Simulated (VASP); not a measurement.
## TiGe4: single point with PBE

Crystal: TiGe4.

```
Ti Ge
1.0
     3.56762    0.00000    0.00000
     0.00000    3.56762    0.00000
     0.00000    0.00000    7.66889
Ti Ge
1 4
Cartesian
  0.0000 0.0000 3.8344
  0.0000 0.0000 0.0000
  1.7838 1.7838 2.5680
  1.7838 1.7838 5.1009
  1.7838 1.7838 0.0000
```

The cell was generated, and may not be a known phase.

```
Program                : VASP 6.6.1
Task                   : single point
Functional             : PBE
Potentials or basis    : VASP PAW PBE potentials, release 64 (Ti_sv, Ge_d)
Cutoff                 : 520 eV
k mesh                 : 10 × 10 × 6
Occupations            : gaussian, width 0.1 eV
Spin                   : no spin polarisation
Dipole correction      : no
Further INCAR settings : ALGO = Normal; EDIFF = 1e-07; NBANDS = 42
```

The pressure is 0.0 GPa and the band gap on the k mesh is zero (bands 34 and 35 overlap by 2.75 eV).

Levels at points of the mesh, in eV from the Fermi level:
```tsv
k point	band 32	band 33	band 34	band 35	band 36	band 37
(0.00, 0.00, 0.00)	-1.22	-0.62	0.12	0.12	1.14	1.53
(0.50, 0.00, 0.00)	-0.87	-0.14	0.32	0.95	1.65	1.89
(0.50, 0.50, 0.00)	-2.37	-2.25	-2.25	0.25	0.54	0.74
(0.00, 0.00, 0.50)	-0.61	0.34	0.34	0.70	1.09	1.09
(0.50, 0.00, 0.50)	-0.94	-0.94	0.91	1.17	1.39	1.61
(0.50, 0.50, 0.50)	-2.86	-2.86	-1.75	-1.75	-0.53	1.92
```

It took 4.1 min on 1 thread of Intel(R) Xeon(R) 6975P-C (Granite Rapids), on a shared host, peak memory 0.39 GiB.
